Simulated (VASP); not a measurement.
Here is a VASP 6.6.1 calculation.

INCAR

```
PREC     = Accurate       # precision mode
ENCUT    = 500            # plane-wave cutoff, eV
EDIFF    = 1E-7           # SCF threshold, eV
ISMEAR   = -1             # smearing method
SIGMA    = 0.02           # smearing width, eV
LREAL    = False          # projectors in reciprocal space
LASPH    = True           # aspherical terms in the spheres
NELM     = 120            # most SCF steps
ALGO     = Normal         # electronic algorithm
ISIF     = 3              # what is computed and relaxed
LWAVE    = False          # write WAVECAR
LCHARG   = False          # write CHGCAR
GGA      = PE             # functional
IBRION   = 2              # ionic algorithm
NSW      = 50             # ionic steps
EDIFFG   = -0.02          # ionic threshold
PSTRESS  = 50.0         
GGA_COMPAT= False        
NELMIN   = 4
```

The input KPOINTS:

```
regular mesh
0
Gamma
  6 6 6
```

POSCAR

```
Te
1.0
    0.0000000000      3.2350000000      3.2350000000
    3.2350000000      0.0000000000      3.2350000000
    3.2350000000      3.2350000000      0.0000000000
Te
2
Direct
    0.0000000000      0.0000000000      0.0000000000
    0.2500000000      0.2500000000      0.2500000000
```

Potentials or basis: VASP PAW PBE potentials, release 64 (Te).

Run with:

```console
$ cat potpaw_PBE.64/Te/POTCAR > POTCAR
$ mpirun -np 1 vasp_std > vasp.out
```

(1) Estimate the relaxed volume.

(2) Predict the band gap on the k mesh.

(3) Predict the relaxed cell.

(4) Predict the space group after relaxing (to 0.1 Å).

Answers

(1) 40.17 Å³/atom.

(2) zero (bands 6 and 7 overlap by 1.07 eV).

(3) a = 4.843 Å, b = 4.843 Å, c = 4.843 Å, α = 60.00°, β = 60.00°, γ = 60.00°.

(4) Fd-3m (No. 227).

Caveat: the cell is relaxed towards a set pressure, so the run minimises the enthalpy, not the energy; the volume moved by over 15 % at a fixed basis, so the end points are rough; spin-orbit coupling is left out, which moves the levels of the heavy elements.

Timing: the PBE cell relaxation behind this (2 atoms in its input) took 42 s (wall time) on one MPI rank of Intel Xeon (Emerald Rapids). The host was shared with other jobs.
